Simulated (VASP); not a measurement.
A run of VASP 6.6.1:

The input INCAR:

```
  PREC = Accurate
  ENCUT = 410
  EDIFF = 1E-6
  ISMEAR = 0
  SIGMA = 0.05
  LREAL = False
  LASPH = True
  NELM = 120
  ALGO = Normal
  ISIF = 2
  LWAVE = False
  LCHARG = False
  LDIPOL = True
  IDIPOL = 3
  DIPOL = 0.5 0.5 0.257
  GGA = PE
  IVDW = 12
  NBANDS = 21
  GGA_COMPAT = False
  NELMDL = -8
```

File KPOINTS:

```
Automatic mesh
0
Gamma
  9 9 1
```

The input POSCAR:

```
SnGe
1.0
    4.3384068473      0.0000000000      0.0000000000
   -2.1692034236      3.7571705417      0.0000000000
    0.0000000000      0.0000000000     19.0541866144
Ge Sn
1 1
Direct
    0.3333333333      0.6666666667      0.2769519064
    0.6666666667      0.3333333333      0.2361685697
```

Potentials or basis: VASP PAW PBE potentials, release 64 (Ge_d, Sn_d).

Run with:

```sh
$ cat potpaw_PBE.64/Ge_d/POTCAR potpaw_PBE.64/Sn_d/POTCAR > POTCAR
$ mpirun -np 1 vasp_std > vasp.out
```

Hardware: 1 thread of Intel Xeon 8481C (shared host).

Estimate the wall time of this run.

Run time: 110 s on 1 thread of Intel Xeon 8481C (shared host), peak memory 0.36 GiB. Counts: scf iterations 24, k points 12.
